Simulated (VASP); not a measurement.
## Y12Cl11 (a cell with a defect): single point with PBE

The system is Y12Cl11 (a cell with a defect).

```
Cl Y
1.0
     7.50031    0.00000    0.00000
    -5.62523    9.74319    0.00000
     0.00000   -2.16515    9.16975
Cl Y
11 12
Direct
  0.20087 0.26080 0.15993
  0.30195 0.07592 0.83964
  0.19806 0.59273 0.16158
  0.29913 0.40824 0.84051
  0.20008 0.92583 0.16042
  0.29688 0.73686 0.83958
  0.69053 0.25819 0.15465
  0.81149 0.07919 0.84173
  0.68814 0.58640 0.15710
  0.68562 0.92174 0.15763
  0.80859 0.74150 0.84272
  0.10843 0.14351 0.64337
  0.38852 0.18782 0.35142
  0.11750 0.48082 0.64764
  0.39073 0.52276 0.35814
  0.11009 0.81194 0.64862
  0.39122 0.85686 0.35686
  0.60200 0.13918 0.65965
  0.89504 0.18738 0.33930
  0.60050 0.48183 0.65869
  0.89457 0.52176 0.34268
  0.60599 0.81182 0.65588
  0.89228 0.85443 0.34035
```

| Quantity | Value |
| --- | --- |
| Program | VASP 6.6.1 |
| Task | single point |
| Functional | PBE |
| Potentials or basis | VASP PAW PBE potentials, release 64 (Cl, Y_sv) |
| Cutoff | 400 eV |
| k mesh | 2 × 2 × 2 |
| Occupations | methfessel-paxton, width 0.15 eV |
| Spin | no spin polarisation |

| Property | Result |
| --- | --- |
| Pressure | 0.6 GPa |
| Largest force | 0.024 eV/Å |
| Band gap on the k mesh | zero (an odd number of electrons rules out a gap without spin polarisation) |

Forces in eV/Å, atoms in the order of the input:
```
Cl   0.001 -0.002  0.005
Cl   0.001 -0.001  0.001
Cl   0.000 -0.002  0.008
Cl   0.000  0.002  0.002
Cl   0.002 -0.002  0.000
Cl   0.001  0.005  0.004
Cl   0.002  0.001 -0.002
Cl  -0.004 -0.004  0.000
Cl   0.000  0.003  0.001
Cl  -0.003  0.001 -0.002
Cl  -0.004  0.000  0.000
Y    0.003  0.005 -0.014
Y   -0.016 -0.004  0.018
Y   -0.003  0.001 -0.022
Y   -0.004 -0.005 -0.007
Y   -0.004  0.000 -0.001
Y    0.001 -0.007 -0.009
Y   -0.004  0.008  0.003
Y    0.012  0.002  0.009
Y   -0.001 -0.006 -0.006
Y    0.009 -0.001 -0.002
Y    0.007  0.000  0.001
Y    0.006  0.005  0.012
```

Stress tensor (GPa, compression positive):
```
 0.04 -0.07 -0.01
-0.07  0.18  0.02
-0.01  0.02  1.63
```

Levels at points of the mesh, in eV from the Fermi level:
```tsv
k point	band 101	band 102	band 103	band 104	band 105	band 106	band 107	band 108
(0.00, 0.00, 0.00)	-0.19	-0.14	-0.10	-0.09	-0.02	0.04	0.06	0.26
(0.50, 0.00, 0.00)	-0.13	-0.12	-0.09	-0.04	0.01	0.04	0.32	0.38
(0.00, 0.50, 0.00)	-0.19	-0.18	-0.12	-0.09	-0.06	-0.01	0.06	0.07
(0.50, 0.50, 0.00)	-0.14	-0.06	-0.01	0.00	0.06	0.12	0.15	0.20
(0.00, 0.00, 0.50)	-0.16	-0.13	-0.08	-0.07	-0.03	0.03	0.05	0.23
(0.50, 0.00, 0.50)	-0.12	-0.09	-0.05	-0.04	0.02	0.05	0.34	0.42
(0.00, 0.50, 0.50)	-0.22	-0.18	-0.10	-0.08	-0.04	-0.01	0.04	0.06
(0.50, 0.50, 0.50)	-0.13	-0.06	-0.01	0.00	0.06	0.13	0.17	0.22
```

Run time: 28 min on 1 thread of Intel Xeon 8259CL, on a shared host, peak memory 0.72 GiB.

Caveat: the k points lie up to 0.43 Å⁻¹ apart, too coarse for converged energies and pressures of a metal; an odd number of electrons without spin polarisation forces a metal; a magnetic or distorted state may lie lower.
